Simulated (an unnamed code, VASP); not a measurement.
## Ga36H3N37: VASP beside the unnamed code

```
Ga N H
1.0
     9.56700    0.00000    0.00000
     0.00000   10.37000    0.00000
     0.00000    0.00000   21.94410
Ga N H
36 37 3
Cartesian
  1.5945 0.0000 2.5000
  0.0000 2.5925 3.4206
  0.0028 0.0607 5.3038
  1.5949 2.6584 6.1703
  1.6181 0.0297 8.1525
  0.0030 2.8140 8.7134
  1.5945 5.1850 2.5000
  0.0000 7.7775 3.4206
  -0.0007 5.2553 5.2990
  1.6098 7.8509 6.1960
  1.5844 5.2433 8.1110
  0.0041 7.9988 8.6843
  4.7835 0.0000 2.5000
  3.1890 2.5925 3.4206
  3.1890 0.0612 5.3018
  4.7831 2.6585 6.1704
  4.7598 0.0297 8.1525
  3.1888 2.8126 8.7216
  4.7835 5.1850 2.5000
  3.1890 7.7775 3.4206
  3.1890 5.2551 5.2929
  4.7682 7.8509 6.1959
  4.7934 5.2433 8.1112
  3.1890 7.9412 8.9410
  7.9725 0.0000 2.5000
  6.3780 2.5925 3.4206
  6.3751 0.0607 5.3038
  7.9725 2.6655 6.1694
  7.9725 0.0450 8.1444
  6.3752 2.8143 8.7126
  7.9725 5.1850 2.5000
  6.3780 7.7775 3.4206
  6.3787 5.2553 5.2989
  7.9725 7.8483 6.1587
  7.9726 5.2312 8.1474
  6.3739 7.9990 8.6840
  1.5945 1.9547 2.5000
  0.0000 4.5472 3.4206
  -0.0003 2.0033 5.3251
  1.5976 4.6058 6.1899
  1.5992 1.9918 8.0917
  0.0066 4.6225 8.9723
  1.5945 7.1397 2.5000
  0.0000 9.7322 3.4206
  0.0086 7.1932 5.3247
  1.5970 9.7977 6.1952
  1.6058 7.1858 8.0833
  0.0028 9.8030 8.9602
  4.7835 1.9547 2.5000
  3.1890 4.5472 3.4206
  3.1891 2.0036 5.3233
  4.7804 4.6059 6.1899
  4.7787 1.9919 8.0923
  3.1890 4.6314 8.9849
  4.7835 7.1397 2.5000
  3.1890 9.7322 3.4206
  3.1890 7.1897 5.3193
  4.7810 9.7977 6.1952
  4.7723 7.1859 8.0831
  3.1890 9.7978 8.9968
  7.9725 1.9547 2.5000
  6.3780 4.5472 3.4206
  6.3782 2.0034 5.3252
  7.9725 4.6107 6.1956
  7.9725 1.9943 8.0903
  6.3714 4.6226 8.9722
  7.9725 7.1397 2.5000
  6.3780 9.7322 3.4206
  6.3695 7.1932 5.3246
  7.9725 9.7949 6.1923
  7.9725 7.1741 8.0759
  6.3752 9.8031 8.9602
  3.1888 6.8595 10.7051
  3.1892 5.8633 10.3312
  2.3629 7.0068 11.2876
  4.0140 7.0072 11.2885
```

Alike in both runs: task single point; functional PBE; dispersion D3(BJ); k mesh 1 × 1 × 1; occupations gaussian, width 0.03 eV; no spin polarisation.

```csv
,VASP,unnamed code
version,VASP 6.6.1,unnamed code
potentials or method,"VASP PAW PBE potentials, release 64 (Ga_d, N, H)","scalar-relativistic, plane waves, PAW"
plane-wave cutoff (eV),520,550
valence electrons in the cell,656,656
```

|  | VASP | unnamed code | unnamed code less VASP |
| --- | --- | --- | --- |
| rms of the force components (eV/Å) | 0.504 | 0.505 | +0.0012 |

Run times:

|  | VASP | unnamed code |
| --- | --- | --- |
| wall time | not given | 22 s |
| run on | 1 core | 8 threads |
| processor | Intel Xeon 8259CL | Intel Xeon Platinum 8259CL (Skylake/Cascade Lake) |
| launch command | `mpirun -np 1 vasp_gam > vasp.out` | `dft run input.yaml --threads 8 --pin off --max-ram 15360MiB --backend cpu --events-out ev --progress --plain --runs-dir out` |

Each run was timed once on a shared host, so it is rough. A run may also have computed things that aren't shown. The unnamed code was a development build.
